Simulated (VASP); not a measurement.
SrTl2, 6 atoms in the cell. The structure is hexagonal, space group P6_3/mmc (No. 194). The conventional cell has a = 5.095 Å, b = 5.095 Å, c = 8.133 Å, α = 90.00°, β = 90.00°, γ = 120.00°. Sr (site symmetry -6m2) has 12 Tl at 3.37 to 3.81 Å and 2 Sr at 4.07 Å within 4.4 Å. Tl (site symmetry 3m) has 4 Tl at 3.04 to 3.29 Å and 6 Sr at 3.37 to 3.81 Å within 4.0 Å. 

```yaml
Program: VASP 6.6.1
Task: single point
Functional: PBEsol
Potentials_or_basis: VASP PAW PBE potentials, release 64 (Sr_sv, Tl_d)
Cutoff: 500 eV
k_mesh: 9 × 9 × 4
Occupations: gaussian, width 0.1 eV
Spin: no spin polarisation
Dipole_correction: no
Further_INCAR_settings: ALGO = Normal; EDIFF = 1e-06; NBANDS = 45
```

Potentials or basis: VASP PAW PBE potentials, release 64 (Sr_sv, Tl_d).

The run is started by

```console
$ cat potpaw_PBE.64/Sr_sv/POTCAR potpaw_PBE.64/Tl_d/POTCAR > POTCAR
$ mpirun -np 1 vasp_std > vasp.out
```

Hardware: 1 thread of Intel Xeon 8481C (shared host).

How long does it take, and how much memory?

Run time: 4 min on 1 thread of Intel Xeon 8481C, on a shared host, peak memory 0.43 GiB. Counts: scf iterations 12, k points 36.
